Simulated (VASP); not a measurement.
Input of a VASP 6.6.1 run:

File INCAR:

```
SYSTEM = Si6N
  ALGO = Normal
  DIPOL = 0.5 0.5 0.367
  EDIFF = 1E-6
  ENCUT = 520
  IDIPOL = 3
  ISIF = 2
  ISMEAR = 0
  ISPIN = 2
  LASPH = .True.
  LCHARG = .False.
  LDIPOL = .True.
  LORBIT = 11
  LREAL = .False.
  LWAVE = .False.
  MAGMOM = 0 0 0 0 0 0 3
  NBANDS = 28
  NELM = 150
  PREC = Accurate
  SIGMA = 0.05
```

The input KPOINTS:

```
k-points
0
Gamma
  9 9 1
  0 0 0
```

POSCAR

```
Si6N
1.0
    3.8019755009      0.0000000000      0.0000000000
   -1.9009877505      3.2926073684      0.0000000000
    0.0000000000      0.0000000000     22.4526205295
Si N
6 1
Direct
    0.6666666667      0.3333333333      0.1781529241
    0.3333333333      0.6666666667      0.2134649663
    0.3333333333      0.6666666667      0.3182060687
    0.6666666667      0.3333333333      0.3520754813
    0.6666666667      0.3333333333      0.4580755784
    0.3333333333      0.6666666667      0.4878103433
    0.3333333333      0.6666666667      0.5645826975
```

Potentials or basis: VASP PAW LDA potentials, release 64 (Si, N).

Launch:

```console
$ cat potpaw_LDA.64/Si/POTCAR potpaw_LDA.64/N/POTCAR > POTCAR
$ mpirun -np 1 vasp_std > vasp.out
```

Question: Predict the site moments.

Answer: Si -0.17, -0.02, -0.03, +0.01, +0.09, -0.04; N +1.00 μB.

Question: Predict the largest force.

Answer: 0.844 eV/Å.

Question: Predict the net moment.

Answer: 1.09 μB per cell.

Forces on the atoms (eV/Å):
```
Si   0.000  0.000  0.458
Si   0.000  0.000 -0.671
Si   0.000  0.000  0.003
Si   0.000  0.000  0.224
Si   0.000  0.000 -0.844
Si   0.000  0.000  0.822
N    0.000  0.000  0.010
```

The LDA single point behind this (7 atoms in its input) needed 8 min of wall time on one MPI rank of Intel Xeon Platinum 8259CL (Skylake/Cascade Lake). The host was shared with other jobs, which can slow a run.
